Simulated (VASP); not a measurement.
# TaMo2C3 (P4/mmm) in VASP: a series of runs

Runs on TaMo2C3. Level: PBE. Tasks: single point.

All numbers are computed with VASP 6.6.1; they aren't measurements. Logs are shortened: lines on timing, memory, paths and dates and some standing lists are left out, and cuts for length are marked.

### Step 1. The cell of the first run

It takes space group P4/mmm (No. 123, tetragonal). Conventional cell: a = 4.333 Å, b = 4.333 Å, c = 4.120 Å, α = 90.00°, β = 90.00°, γ = 90.00°. Ta (site symmetry 4/mmm) has 4 C at 2.17 Å and 8 Mo at 2.99 Å within 3.0 Å. Mo (site symmetry mmm) has 4 C at 2.06 to 2.17 Å within 2.7 Å. C (site symmetry mmm) has 2 Mo at 2.06 Å and 2 Ta at 2.17 Å within 2.7 Å. C (site symmetry 4/mmm) has 4 Mo at 2.17 Å and 8 C at 2.99 Å within 3.0 Å.

The cell was generated, and may not be a known phase.

### Step 2. Single point, PBE

INCAR

```
ALGO = Normal
EDIFF = 1E-6
ENCUT = 600
GGA = PE
GGA_COMPAT = F
ISIF = 2
ISMEAR = 0
LASPH = T
LCHARG = F
LREAL = F
LWAVE = F
NBANDS = 34
NELM = 120
PREC = Accurate
SIGMA = 0.2
```

KPOINTS

```
k-points
0
Gamma
  3 3 5
```

POSCAR

```
TaMo2C3
1.0
    4.3333362143      0.0000000000      0.0000000000
    0.0000000000      4.3333362143      0.0000000000
    0.0000000000      0.0000000000      4.1198255008
Ta Mo C
1 2 3
Direct
    0.0000000000      0.0000000000      0.0000000000
    0.0000000000      0.5000000000      0.5000000000
    0.5000000000      0.0000000000      0.5000000000
    0.0000000000      0.5000000000      0.0000000000
    0.5000000000      0.0000000000      0.0000000000
    0.5000000000      0.5000000000      0.5000000000
```

Potentials or basis: VASP PAW PBE potentials, release 64 (Ta_pv, Mo_sv, C).

On the command line:

```sh
> cat potpaw_PBE.64/Ta_pv/POTCAR potpaw_PBE.64/Mo_sv/POTCAR potpaw_PBE.64/C/POTCAR > POTCAR
> mpirun -np 1 vasp_std > vasp.out
```

OUTCAR:

```text
EDIFF = 1E-6
   ENCUT = 600
   GGA = PE
   ISIF = 2
   ISMEAR = 0
   LASPH = T
   LREAL = F
   NELM = 120
   PREC = Accurate

 ion  position               nearest neighbor table
   1  0.000  0.000  0.000-   4 2.17   5 2.17   4 2.17   5 2.17   2 2.99   3 2.99   2 2.99   2 2.99
                             2 2.99   3 2.99   3 2.99   3 2.99
   2  0.000  0.500  0.500-   4 2.06   4 2.06   6 2.17   6 2.17   1 2.99   1 2.99   1 2.99   1 2.99
                             3 3.06   3 3.06   3 3.06   3 3.06
   3  0.500  0.000  0.500-   5 2.06   5 2.06   6 2.17   6 2.17   1 2.99   1 2.99   1 2.99   1 2.99
                             2 3.06   2 3.06   2 3.06   2 3.06
   4  0.000  0.500  0.000-   2 2.06   2 2.06   1 2.17   1 2.17
   5  0.500  0.000  0.000-   3 2.06   3 2.06   1 2.17   1 2.17
   6  0.500  0.500  0.500-   2 2.17   3 2.17   3 2.17   2 2.17

  LATTYP: Found a simple tetragonal cell.
 ALAT       =     4.3333362143
 C/A-ratio  =     0.9507283296

  Lattice vectors:

 A1 = (   4.3333362143,   0.0000000000,   0.0000000000)
 A2 = (   0.0000000000,   4.3333362143,   0.0000000000)
 A3 = (   0.0000000000,   0.0000000000,   4.1198255008)

Analysis of symmetry for initial positions (statically):
=====================================================================
 Subroutine PRICEL returns:
 Original cell was already a primitive cell.

 Routine SETGRP: Setting up the symmetry group for a
 simple tetragonal supercell.

 Subroutine GETGRP returns: Found 16 space group operations
 (whereof 16 operations were pure point group operations)
 out of a pool of 16 trial point group operations.

The static configuration has the point symmetry D_4h.

Analysis of symmetry for dynamics (positions and initial velocities):
=====================================================================
 Subroutine PRICEL returns:
 Original cell was already a primitive cell.

 Routine SETGRP: Setting up the symmetry group for a
 simple tetragonal supercell.

 Subroutine GETGRP returns: Found 16 space group operations
 (whereof 16 operations were pure point group operations)
 out of a pool of 16 trial point group operations.

The dynamic configuration has the point symmetry D_4h.

 Subroutine INISYM returns: Found 16 space group operations
 (whereof 16 operations are pure point group operations),
 and found     1 'primitive' translations

----------------------------------------------------------------------------------------

                                     Primitive cell

  volume of cell :      77.3613

  direct lattice vectors                    reciprocal lattice vectors
     4.333336214  0.000000000  0.000000000     0.230769077  0.000000000  0.000000000
     0.000000000  4.333336214  0.000000000     0.000000000  0.230769077  0.000000000
     0.000000000  0.000000000  4.119825501     0.000000000  0.000000000  0.242728727

  length of vectors
     4.333336214  4.333336214  4.119825501     0.230769077  0.230769077  0.242728727

  position of ions in fractional coordinates (direct lattice)
     0.000000000  0.000000000  0.000000000
     0.000000000  0.500000000  0.500000000
     0.500000000  0.000000000  0.500000000
     0.000000000  0.500000000  0.000000000
     0.500000000  0.000000000  0.000000000
     0.500000000  0.500000000  0.500000000

  ion indices of the primitive-cell ions
   primitive index   ion index
                 1           1
                 2           2
                 3           3
                 4           4
                 5           5
                 6           6

----------------------------------------------------------------------------------------

 KPOINTS: k-points

Automatic generation of k-mesh.
 Grid dimensions read from file:
 generate k-points for:    3    3    5

 Generating k-lattice:

  Cartesian coordinates                     Fractional coordinates (reciprocal lattice)
     0.076923026  0.000000000  0.000000000     0.333333333  0.000000000  0.000000000
     0.000000000  0.076923026  0.000000000     0.000000000  0.333333333  0.000000000
     0.000000000  0.000000000  0.048545745     0.000000000  0.000000000  0.200000000

  Length of vectors
     0.076923026  0.076923026  0.048545745

  Shift w.r.t. Gamma in fractional coordinates (k-lattice)
     0.000000000  0.000000000  0.000000000

 Subroutine IBZKPT returns following result:
 ===========================================

 Found      9 irreducible k-points:

 Following reciprocal coordinates:
            Coordinates               Weight
  0.000000  0.000000  0.000000      1.000000
  0.333333  0.000000  0.000000      4.000000
  0.333333  0.333333  0.000000      4.000000
  0.000000  0.000000  0.200000      2.000000
  0.333333  0.000000  0.200000      8.000000
  0.333333  0.333333  0.200000      8.000000
  0.000000  0.000000  0.400000      2.000000
  0.333333  0.000000  0.400000      8.000000
  0.333333  0.333333  0.400000      8.000000
   k-points           NKPTS =      9   k-points in BZ     NKDIM =      9   number of bands    NBANDS=     34
   number of dos      NEDOS =    301   number of ions     NIONS =      6
   total plane-waves  NPLWV =  46656
   dimension x,y,z NGX =    36 NGY =   36 NGZ =   36
   dimension x,y,z NGXF=    72 NGYF=   72 NGZF=   72
   ions per type =               1   2   3
   NGX,Y,Z   is equivalent  to a cutoff of  13.81, 13.81, 14.53 a.u.
   NGXF,Y,Z  is equivalent  to a cutoff of  27.62, 27.62, 29.05 a.u.
 SYSTEM =  unknown system
   PREC   = accura    normal or accurate (medium, high low for compatibility)
   ISTART =      0    job   : 0-new  1-cont  2-samecut
   ICHARG =      2    charge: 1-file 2-atom 10-const
   ISPIN  =      1    spin polarized calculation?
   LNONCOLLINEAR =      F non collinear calculations
   LSORBIT =      F    spin-orbit coupling
   LASPH  =      T    aspherical Exc in radial PAW
   ENCUT  =  600.0 eV  44.10 Ry    6.64 a.u.   8.65  8.65  8.23*2*pi/ulx,y,z
   NELM   =    120;   NELMIN=  2; NELMDL= -5     # of ELM steps
   EDIFF  = 0.1E-05   stopping-criterion for ELM
   LREAL  =      F    real-space projection
   EDIFFG = 0.1E-04   stopping-criterion for IOM
   NSW    =      0    number of steps for IOM
   IBRION =     -1    ionic relax: 0-MD 1-quasi-New 2-CG
   NFREE  =      0    steps in history (QN), initial steepest desc. (CG)
   ISIF   =      2    stress and relaxation
   ISYM   =      2    0-nonsym 1-usesym 2-fastsym
   POTIM  = 0.5000    time-step for ionic-motion
   TEBEG  =    0.0;   TEEND  =   0.0 temperature during run
   PSTRESS=    0.0 pullay stress
   NELECT =      51.0000    total number of electrons
   NUPDOWN=      -1.0000    fix difference up-down
   EMIN   =  10.00;   EMAX   =-10.00  energy-range for DOS
   EFERMI =   0.00;   METHOD = LEGACY
   ISMEAR =     0;   SIGMA  =   0.20  broadening in eV -4-tet -1-fermi 0-gaus
   EFERMI_NEDOS =   21; number of points for ismear=-14 and -15
   IALGO  =     38    algorithm
   IMIX   =      4    mixing-type and parameters
     AMIX     =   0.40;   BMIX     =  1.00
     AMIX_MAG =   1.60;   BMIX_MAG =  1.00
  volume/ion in A,a.u.               =      12.89        87.01
  Fermi-wavevector in a.u.,A,eV,Ry     =   1.424810  2.692501 27.620972  2.030084
  Thomas-Fermi vector in A             =   2.545261
   LORBIT       =      0    0 simple, 1 ext, 2 COOP (PROOUT), +10 PAW based schemes
   GGA     = PE    functional components
   LHFCALC =     F    Hartree Fock is set to
   AEXX    =    0.0000 exact exchange contribution
   IVDW    =     0    specifies the selected vdW correction
   LEPSILON=     F    determine dielectric tensor
   LRPA    =     F    only Hartree local field effects (RPA)
 non-spin polarized calculation
 Gauss-broadening in eV      SIGMA  =   0.20
  energy-cutoff  :      600.00
  volume of cell :       77.36
 maximum number of plane-waves:      2616
 NGX is ok and might be reduce to    36

 number of electron      50.9999999 magnetization

 Free energy of the ion-electron system (eV)
  ---------------------------------------------------
  ext. energy  EPLUGINS =         0.00000000
  ---------------------------------------------------
  free energy    TOTEN  =       -57.59790899 eV

  energy without entropy =      -57.53459380  energy(sigma->0) =      -57.56625139

 E-fermi :   7.4958     XC(G=0): -12.2168

 val. band max:        7.4006810354   @ k =   0.3333   0.0000   0.0000
 cond. band min:       7.5260615207   @ k =   0.3333   0.3333   0.4000
 fundamental gap:      0.1253804852
 Fermi energy:         7.4958363547

 k-point     1 :       0.0000    0.0000    0.0000
  band No.  band energies     occupation
      1     -53.2594      2.00000
      2     -53.2012      2.00000
      3     -27.6256      2.00000
      4     -27.5167      2.00000
      5     -27.5167      2.00000
      6     -27.4729      2.00000
[... 26 lines left out ...]
     33      10.1237      0.00000
     34      10.7190      0.00000

 k-point     2 :       0.3333    0.0000    0.0000
  band No.  band energies     occupation
      1     -53.2449      2.00000
      2     -53.2158      2.00000
      3     -27.5779      2.00000
      4     -27.4931      2.00000
      5     -27.4469      2.00000
      6     -27.4467      2.00000
[... 26 lines left out ...]
     33      11.3210      0.00000
     34      11.7869      0.00000

 k-point     3 :       0.3333    0.3333    0.0000
  band No.  band energies     occupation
      1     -53.2376      2.00000
      2     -53.2230      2.00000
      3     -27.5785      2.00000
      4     -27.5399      2.00000
      5     -27.4993      2.00000
      6     -27.3388      2.00000
[... 26 lines left out ...]
     33      11.8285      0.00000
     34      11.9566      0.00000
[... 149 lines left out ...]
 k-point     8 :       0.3333    0.0000    0.4000
  band No.  band energies     occupation
      1     -53.2449      2.00000
      2     -53.2157      2.00000
      3     -27.6145      2.00000
      4     -27.5236      2.00000
      5     -27.4384      2.00000
      6     -27.4280      2.00000
[... 26 lines left out ...]
     33      11.2158      0.00000
     34      11.8220      0.00000

 k-point     9 :       0.3333    0.3333    0.4000
  band No.  band energies     occupation
      1     -53.2375      2.00000
      2     -53.2229      2.00000
      3     -27.6204      2.00000
      4     -27.5993      2.00000
      5     -27.5753      2.00000
      6     -27.4200      2.00000
[... 26 lines left out ...]
     33      12.4047      0.00000
     34      12.8020      0.00000

------------------------ aborting loop because EDIFF is reached ----------------------------------------

  FORCE on cell =-STRESS in cart. coord.  units (eV):
  Direction    XX          YY          ZZ          XY          YZ          ZX
  --------------------------------------------------------------------------------------
  -------------------------------------------------------------------------------------
  Total        0.0419424      0.0419424      0.0374461      0.0000000      0.0000000     -0.0000000
  in kB        0.8686399      0.8686399      0.7755219      0.0000000      0.0000000     -0.0000000
  external PRESSURE =       0.8376006 kB  Pullay stress =       0.0000000 kB

 VOLUME and BASIS-vectors are now :
 -----------------------------------------------------------------------------
  energy-cutoff  :      600.00
  volume of cell :       77.36
      direct lattice vectors                 reciprocal lattice vectors
     4.333336214  0.000000000  0.000000000     0.230769077  0.000000000  0.000000000
     0.000000000  4.333336214  0.000000000     0.000000000  0.230769077  0.000000000
     0.000000000  0.000000000  4.119825501     0.000000000  0.000000000  0.242728727

 POSITION                                       TOTAL-FORCE (eV/Angst)
 -----------------------------------------------------------------------------------
      0.00000      0.00000      0.00000         0.000000      0.000000      0.000000
      0.00000      2.16667      2.05991         0.000000      0.000000      0.000000
      2.16667      0.00000      2.05991         0.000000      0.000000      0.000000
      0.00000      2.16667      0.00000         0.000000      0.000000      0.000000
      2.16667      0.00000      0.00000         0.000000      0.000000      0.000000
      2.16667      2.16667      2.05991         0.000000      0.000000      0.000000
 -----------------------------------------------------------------------------------
    total drift:                                0.000000     -0.000000      0.000000

  FREE ENERGIE OF THE ION-ELECTRON SYSTEM (eV)
  ---------------------------------------------------
  free  energy   TOTEN  =       -57.5979089876 eV

  energy  without entropy=      -57.5345937953  energy(sigma->0) =      -57.56625139
```

Wall time 57 s (1 thread of Intel Xeon (Emerald Rapids), shared host); peak memory 0.21 GiB.

What came out:

* Free energy: -57.5979 eV
* Pressure: 0.1 GPa
* Band gap on the k mesh: zero (an odd number of electrons rules out a gap without spin polarisation)

Levels at points of the mesh, in eV from the Fermi level:
```tsv
k point	band 23	band 24	band 25	band 26	band 27	band 28
(0.00, 0.00, 0.00)	-0.11	0.23	0.40	0.40	1.11	1.11
```

Caveat: the k points lie up to 0.48 Å⁻¹ apart, too coarse for converged energies and pressures of a metal; spin-orbit coupling is left out, which moves the levels of the heavy elements; an odd number of electrons without spin polarisation forces a metal; a magnetic or distorted state may lie lower.

### Step 3. Single point, PBE

This run uses another cell than the first one, of 10.25 Å³/atom.

INCAR

```
SYSTEM = TaMo2C3
PREC     = Accurate       ! precision mode
ENCUT    = 600            ! plane-wave cutoff, eV
EDIFF    = 1E-6           ! SCF threshold, eV
ISMEAR   = 0              ! smearing method
SIGMA    = 0.2            ! smearing width, eV
LREAL    = .False.        ! projectors in reciprocal space
LASPH    = .True.         ! aspherical terms in the spheres
NELM     = 120            ! most SCF steps
ALGO     = Normal         ! electronic algorithm
ISIF     = 2              ! what is computed and relaxed
LWAVE    = .False.        ! write WAVECAR
LCHARG   = .False.        ! write CHGCAR
GGA      = PE             ! functional
NBANDS   = 34             ! bands
GGA_COMPAT= .False.
```

KPOINTS

```
Automatic mesh
0
Gamma
  5 5 2
  0 0 0
```

POSCAR

```
TaMo2C3
1.0
    2.7393354620      0.0000000000      0.0000000000
    0.0000000000      2.7393354620      0.0000000000
    0.0000000000      0.0000000000      8.1918525901
Ta Mo C
1 2 3
Direct
    0.5000000000      0.5000000000      0.0000000000
    0.5000000000      0.5000000000      0.3346374855
    0.5000000000      0.5000000000      0.6653625145
    0.0000000000      0.0000000000      0.8234016030
    0.0000000000      0.0000000000      0.1765983970
    0.0000000000      0.0000000000      0.5000000000
```

Potentials or basis: VASP PAW PBE potentials, release 64 (Ta_pv, Mo_sv, C).

On the command line:

```sh
> cat potpaw_PBE.64/Ta_pv/POTCAR potpaw_PBE.64/Mo_sv/POTCAR potpaw_PBE.64/C/POTCAR > POTCAR
> mpirun -np 1 vasp_std > vasp.out
```

Run time: 35 s. Hardware: 1 thread of Intel Xeon 8481C, shared host; peak memory 0.21 GiB.

It converged, with:

- Free energy: -58.1937 eV
- Pressure: 0.3 GPa
- Largest force: 0.018 eV/Å
- Band gap on the k mesh: zero (an odd number of electrons rules out a gap without spin polarisation)

Forces on the atoms (eV/Å):
```
Ta   0.000  0.000  0.000
Mo   0.000  0.000 -0.013
Mo   0.000  0.000  0.013
C    0.000  0.000 -0.018
C    0.000  0.000  0.018
C    0.000  0.000  0.000
```

Levels at points of the mesh, in eV from the Fermi level:
| k point | band 22 | band 23 | band 24 | band 25 | band 26 | band 27 | band 28 | band 29 | band 30 | band 31 |
| --- | --- | --- | --- | --- | --- | --- | --- | --- | --- | --- |
| (0.00, 0.00, 0.00) | -2.07 | -1.58 | -1.58 | 0.98 | 0.98 | 1.10 | 2.48 | 2.65 | 2.86 | 3.18 |
| (0.00, 0.00, 0.50) | -2.43 | -0.55 | -0.55 | -0.03 | -0.03 | 0.72 | 0.85 | 2.66 | 2.86 | 4.39 |

Caveat: the k points lie up to 0.46 Å⁻¹ apart, too coarse for converged energies and pressures of a metal; spin-orbit coupling is left out, which moves the levels of the heavy elements; an odd number of electrons without spin polarisation forces a metal; a magnetic or distorted state may lie lower.

The gap in the log of VASP goes by the Fermi energy; the results here count the filled bands.